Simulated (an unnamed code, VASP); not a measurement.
# One calculation of Sb, two programs

Contents of INCAR:

```
SYSTEM = Sb
PREC = Accurate
ENCUT = 520
EDIFF = 1E-7
ISMEAR = -1
SIGMA = 0.02
LREAL = .False.
LASPH = .True.
NELM = 60
ALGO = Normal
ISIF = 2
LWAVE = .False.
LCHARG = .False.
LDIPOL = .True.
IDIPOL = 3
DIPOL = 0.5 0.5 0.345
GGA = PE
NBANDS = 12
```

KPOINTS

```
Automatic mesh
0
Gamma
  12 12 1
  0 0 0
```

The input POSCAR:

```
Sb
1.0
    3.8999238406      0.0000000000      0.0000000000
   -1.9499619203      3.3774331188      0.0000000000
    0.0000000000      0.0000000000     26.8552477996
Sb
2
Direct
    0.3333333333      0.6666666667      0.3135771594
    0.6666666667      0.3333333333      0.3763298576
```

Input for the unnamed code:

```yaml
crystal:
  lattice:
    - [3.8999238406, 0.0, 0.0]
    - [-1.9499619203, 3.3774331188, 0.0]
    - [0.0, 0.0, 26.8552477996]
  atoms:
    - { symbol: Sb, position: [0.3333333333, 0.6666666667, 0.3135771594] }
    - { symbol: Sb, position: [0.6666666667, 0.3333333333, 0.3763298576] }
  periodic: [true, true, false]
kpoints:
  mp_grid: { grid: [12, 12, 1] }
  band_path:
    path: [[0.0, 0.0, 0.0], [0.5, 0.0, 0.0], [0.3333333333, 0.3333333333, 0.0]]
    npoints: 1
hamiltonian:
  xc: pbe
scf:
  occupations: { method: fermi_dirac, width: 0.02 }
  n_extra_bands: 4
output:
  forces: true
  stress: true
  eigenvalues: true
```

Change from the starting cell: hydrostatic strain -5.0%.

Alike in both runs: task single point; functional PBE; k mesh 12 × 12 × 1; occupations fermi-dirac, width 0.02 eV; no spin polarisation.

|  | VASP | unnamed code |
| --- | --- | --- |
| version | VASP 6.6.1 | unnamed code |
| potentials or method | VASP PAW PBE potentials, release 64 (Sb) | plane waves, PAW |
| plane-wave cutoff (eV) | 520 | 420 |
| valence electrons in the cell | 10 | 30 |

VASP gave:

* rms of the force components (eV/Å): 0.251

Task: Estimate the unnamed code's values.

Result: rms of the force components (eV/Å): 0.191.

Atom by atom the forces differ by 0.060 eV/Å (rms over components). With one functional, cell and mesh, what is left measures potentials, basis and numerics. VASP's potentials hold 10 valence electrons a cell and the unnamed code's 30, so a difference there can come from the potentials and not from the codes.

Neither program's run includes spin-orbit coupling.

Run times:

|  | unnamed code | VASP |
| --- | --- | --- |
| wall time | 2.9 s | not given |
| run on | 4 threads | 1 core |
| processor | Arm Neoverse V1 | AMD EPYC 9R45 (Zen 5) |
| launch command | `dft run input.yaml --threads 4 --pin off --max-ram 5529MiB --backend cpu --events-out ev --progress --plain --runs-dir out` | `mpirun -np 1 vasp_std > vasp.out` |

Each time is that of a single run on a shared host, so it is rough. A time includes anything else that the run computed. The unnamed code was a development build.
